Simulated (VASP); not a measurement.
# Ca4As (P-43m) in VASP: notebook, part 2 of 2

VASP 6.6.1. Earlier steps stand in the parts before.

## Step 5: Relaxation of cell and atoms, PBE (atoms taken out)

Contents of INCAR:

```
SYSTEM = Ca4As
PREC = Accurate ; ENCUT = 600
EDIFF = 1E-7 ; ISMEAR = 0
SIGMA = 0.1 ; LREAL = .False.
LASPH = .True. ; NELM = 60
ALGO = Normal ; ISIF = 3
LWAVE = .False. ; LCHARG = .False.
GGA = PE ; IBRION = 2
NSW = 90 ; EDIFFG = -0.04
```

Contents of KPOINTS:

```
regular mesh
0
Gamma
  4 4 4
  0 0 0
```

Contents of POSCAR:

```
Ca4As
1.0
    5.9714866000      0.0000000000      0.0000000000
    0.0000000000      5.9714866000      0.0000000000
    0.0000000000      0.0000000000      5.9714866000
Ca As
4 1
Direct
    0.2500000000      0.2500000000      0.2500000000
    0.7500000000      0.7500000000      0.2500000000
    0.7500000000      0.2500000000      0.7500000000
    0.2500000000      0.7500000000      0.7500000000
    0.0000000000      0.0000000000      0.0000000000
```

Run with:

```bash
> cat potpaw_PBE.64/Ca_sv/POTCAR potpaw_PBE.64/As/POTCAR > POTCAR
> mpirun -np 1 vasp_std > vasp.out
```

Wall time 12 min (1 thread of Intel Xeon 8259CL, shared host); peak memory 0.34 GiB.

Results (log left out):

```
Free energy                           : -13.4696 eV
Relaxed volume                        : 42.41 Å³/atom
Relaxed cell                          : a = 5.963 Å, b = 5.963 Å, c = 5.963 Å, α = 90.00°, β = 90.00°, γ = 90.00°
Space group after relaxing (to 0.1 Å) : P-43m (No. 215)
Energy gained by relaxing             : 107.0 meV/atom
Ionic steps                           : 8
Pressure after relaxing               : -0.1 GPa
Band gap on the k mesh                : zero (an odd number of electrons rules out a gap without spin polarisation)
```

The path:
| step | energy change (eV) | largest force (eV/Å) | pressure (GPa) | volume (Å³) |
| --- | --- | --- | --- | --- |
| 1 | 0.0000 | 1.4482 | 2.42 | 212.94 |
| 2 | -0.3539 | 0.4570 | -0.65 | 233.35 |
| 3 | -0.3556 | 0.4016 | -0.82 | 234.90 |
| 4 | -0.4230 | 0.3490 | -0.64 | 228.95 |
| 5 | -0.5314 | 0.1193 | 0.15 | 211.71 |
| 6 | -0.5325 | 0.0727 | 0.30 | 209.23 |
| 7 | -0.5326 | 0.0832 | 0.27 | 209.77 |
| 8 | -0.5352 | 0.0355 | -0.08 | 212.07 |

Final structure:
```yaml
crystal:
  lattice:
    - [5.96341, 0.00000, 0.00000]
    - [0.00000, 5.96341, 0.00000]
    - [0.00000, 0.00000, 5.96341]
  atoms:
    - { symbol: Ca, position: [0.26954, 0.26954, 0.26954] }
    - { symbol: Ca, position: [0.73046, 0.73046, 0.26954] }
    - { symbol: Ca, position: [0.73046, 0.26954, 0.73046] }
    - { symbol: Ca, position: [0.26954, 0.73046, 0.73046] }
    - { symbol: As, position: [0.00000, 0.00000, 0.00000] }
```

Levels at points of the mesh, in eV from the Fermi level:
```
           k point  band 20  band 21  band 22  band 23  band 24  band 25
(0.00, 0.00, 0.00)    -2.01    -2.01     0.61     0.65     0.65     0.89
(0.50, 0.00, 0.00)    -1.80    -1.31    -0.60     0.66     0.67     0.81
(0.50, 0.50, 0.00)    -1.86    -1.50    -0.11    -0.11     0.15     0.90
(0.50, 0.50, 0.50)    -2.28    -0.76    -0.60    -0.60    -0.60     1.21
```

Caveat: the cell differs from its parent crystal (atoms taken out).

## Step 6: Relaxation of cell and atoms, PBE (atoms taken out)

Contents of INCAR:

```
SYSTEM = Ca4As
PREC     = Accurate       ! precision mode
ENCUT    = 600            ! plane-wave cutoff, eV
EDIFF    = 1E-6           ! SCF threshold, eV
ISMEAR   = 0              ! smearing method
SIGMA    = 0.1            ! smearing width, eV
LREAL    = .FALSE.        ! projectors in reciprocal space
LASPH    = .TRUE.         ! aspherical terms in the spheres
NELM     = 80             ! most SCF steps
ALGO     = Fast           ! electronic algorithm
ISIF     = 3              ! what is computed and relaxed
LWAVE    = .FALSE.        ! write WAVECAR
LCHARG   = .FALSE.        ! write CHGCAR
GGA      = PE             ! functional
IBRION   = 2              ! ionic algorithm
NSW      = 100            ! ionic steps
EDIFFG   = -0.01          ! ionic threshold
```

Contents of KPOINTS:

```
Automatic mesh
0
G
  6 6 6
  0 0 0
```

Contents of POSCAR:

```
Ca4As
1.0
    5.9583931359      0.0000000000      0.0000000000
    0.0000000000      5.9583931359      0.0000000000
    0.0000000000      0.0000000000      5.9583931359
Ca As
4 1
Direct
    0.2683886797      0.2683886797      0.2683886797
    0.7316113203      0.7316113203      0.2683886797
    0.7316113203      0.2683886797      0.7316113203
    0.2683886797      0.7316113203      0.7316113203
    0.0000000000      0.0000000000      0.0000000000
```

Potentials or basis: VASP PAW PBE potentials, release 64 (Ca_sv, As).

Run with:

```bash
> cat potpaw_PBE.64/Ca_sv/POTCAR potpaw_PBE.64/As/POTCAR > POTCAR
> mpirun -np 1 vasp_std > vasp.out
```

OUTCAR:

```text
SYSTEM = Ca4As
   PREC = Accurate
   ENCUT = 600
   EDIFF = 1E-6
   ISMEAR = 0
   LREAL = .FALSE.
   LASPH = .TRUE.
   NELM = 80
   ISIF = 3
   GGA = PE
   IBRION = 2
   NSW = 100
   EDIFFG = -0.01

 ion  position               nearest neighbor table
   1  0.268  0.268  0.268-   5 2.77
   2  0.732  0.732  0.268-   5 2.77
   3  0.732  0.268  0.732-   5 2.77
   4  0.268  0.732  0.732-   5 2.77
   5  0.000  0.000  0.000-   1 2.77   2 2.77   3 2.77   4 2.77
[... 848 lines left out ...]
  --------------------------------------------------------------------------------------
  -------------------------------------------------------------------------------------
  Total        0.0136946      0.0136946      0.0136946      0.0000000     -0.0000000     -0.0000000
  in kB        0.1034708      0.1034708      0.1034708      0.0000000     -0.0000000     -0.0000000
  external PRESSURE =       0.1034708 kB  Pullay stress =       0.0000000 kB

 VOLUME and BASIS-vectors are now :
 -----------------------------------------------------------------------------
  energy-cutoff  :      600.00
  volume of cell :      212.05
      direct lattice vectors                 reciprocal lattice vectors
     5.963214229 -0.000000000 -0.000000000     0.167694797 -0.000000000  0.000000000
     0.000000000  5.963214229 -0.000000000     0.000000000  0.167694797 -0.000000000
    -0.000000000  0.000000000  5.963214229     0.000000000  0.000000000  0.167694797

 POSITION                                       TOTAL-FORCE (eV/Angst)
 -----------------------------------------------------------------------------------
      1.60069      1.60069      1.60069        -0.000567     -0.000567     -0.000567
      4.36252      4.36252      1.60069         0.000567      0.000567     -0.000567
      4.36252      1.60069      4.36252         0.000567     -0.000567      0.000567
      1.60069      4.36252      4.36252        -0.000567      0.000567      0.000567
      5.96321      5.96321     -0.00000        -0.000000     -0.000000      0.000000
 -----------------------------------------------------------------------------------
    total drift:                               -0.000000     -0.000000      0.000000

  FREE ENERGIE OF THE ION-ELECTRON SYSTEM (eV)
  ---------------------------------------------------
  free  energy   TOTEN  =       -13.5029844174 eV

  energy  without entropy=      -13.4846804216  energy(sigma->0) =      -13.49383242

 reached required accuracy - stopping structural energy minimisation
```

CONTCAR:

```text
Ca4As
   1.00000000000000
     5.9632142293798527   -0.0000000000000000   -0.0000000000000000
     0.0000000000000000    5.9632142293798527   -0.0000000000000000
    -0.0000000000000000    0.0000000000000000    5.9632142293798527
  Ca              As
     4     1
Direct
     0.2684272763559697    0.2684272763559697    0.2684272763559697
     0.7315727236440303    0.7315727236440303    0.2684272763559697
     0.7315727236440303    0.2684272763559697    0.7315727236440303
     0.2684272763559697    0.7315727236440303    0.7315727236440303
     1.0000000000000000    1.0000000000000000    0.0000000000000000

  0.00000000E+00  0.00000000E+00  0.00000000E+00
  0.00000000E+00  0.00000000E+00  0.00000000E+00
  0.00000000E+00  0.00000000E+00  0.00000000E+00
  0.00000000E+00  0.00000000E+00  0.00000000E+00
  0.00000000E+00  0.00000000E+00  0.00000000E+00
```

It took 7.9 min on 1 thread of Intel Xeon 8259CL, shared host; peak memory 0.38 GiB.

What came out:

| Item | Value |
| --- | --- |
| Free energy | -13.5030 eV |
| Relaxed volume | 42.41 Å³/atom |
| Relaxed cell | a = 5.963 Å, b = 5.963 Å, c = 5.963 Å, α = 90.00°, β = 90.00°, γ = 90.00° |
| Space group after relaxing (to 0.1 Å) | P-43m (No. 215) |
| Energy gained by relaxing | 0.0 meV/atom |
| Ionic steps | 2 |
| Pressure after relaxing | 0.0 GPa |
| Band gap on the k mesh | zero (an odd number of electrons rules out a gap without spin polarisation) |

The path:
| step | energy change (eV) | largest force (eV/Å) | pressure (GPa) | volume (Å³) |
| --- | --- | --- | --- | --- |
| 1 | 0.0000 | 0.0083 | 0.06 | 211.54 |
| 2 | -0.0001 | 0.0010 | 0.01 | 212.05 |

Final structure:
```cif
data_structure
_symmetry_space_group_name_H-M 'P 1'
_symmetry_Int_Tables_number 1
_cell_length_a 5.9632
_cell_length_b 5.9632
_cell_length_c 5.9632
_cell_angle_alpha 90.000
_cell_angle_beta 90.000
_cell_angle_gamma 90.000
_cell_volume 212.05
loop_
_atom_site_label
_atom_site_type_symbol
_atom_site_fract_x
_atom_site_fract_y
_atom_site_fract_z
_atom_site_occupancy
Ca1 Ca 0.26843 0.26843 0.26843 1
Ca2 Ca 0.73157 0.73157 0.26843 1
Ca3 Ca 0.73157 0.26843 0.73157 1
Ca4 Ca 0.26843 0.73157 0.73157 1
As1 As 0.00000 0.00000 0.00000 1
```

Levels at points of the mesh, in eV from the Fermi level:
```
           k point  band 19  band 20  band 21  band 22  band 23  band 24  band 25  band 26
(0.00, 0.00, 0.00)    -2.05    -2.05    -2.05     0.56     0.60     0.61     0.83     0.86
(0.50, 0.00, 0.00)    -1.84    -1.84    -1.37    -0.65     0.61     0.63     0.76     0.76
(0.50, 0.50, 0.00)    -2.57    -1.90    -1.55    -0.16    -0.16     0.09     0.85     1.19
(0.50, 0.50, 0.50)    -2.32    -2.32    -0.81    -0.65    -0.65    -0.65     1.14     1.14
```

Caveat: the cell differs from its parent crystal (atoms taken out).

## Step 7: Overview

```csv
task,cell,k mesh,cutoff (eV),gap on the mesh (eV),pressure (GPa),relaxed volume (Å³/atom),largest force (eV/Å)
single point,"a = 5.971 Å, 5 atoms, atomic positions A",4 × 4 × 4,520,none,2.4,-,-
single point,"a = 5.958 Å, 5 atoms, atomic positions B",4 × 4 × 4,520,none,0.1,-,0.05
single point,"a = 5.958 Å, 5 atoms, atomic positions B",6 × 6 × 6,520,none,0.1,-,0.01
relaxation of cell and atoms,"relaxed from a = 5.971 Å, 5 atoms, atomic positions A",4 × 4 × 4,600,none,-0.1,42.41,-
relaxation of cell and atoms,"relaxed from a = 5.958 Å, 5 atoms, atomic positions B",6 × 6 × 6,600,none,0.0,42.41,-
```

Alike in all rows: level PBE; potentials or basis VASP PAW PBE potentials, release 64 (Ca_sv, As); no spin polarisation; smearing gaussian 0.1 eV.

Absolute energies hang on the potentials; compare differences alone.
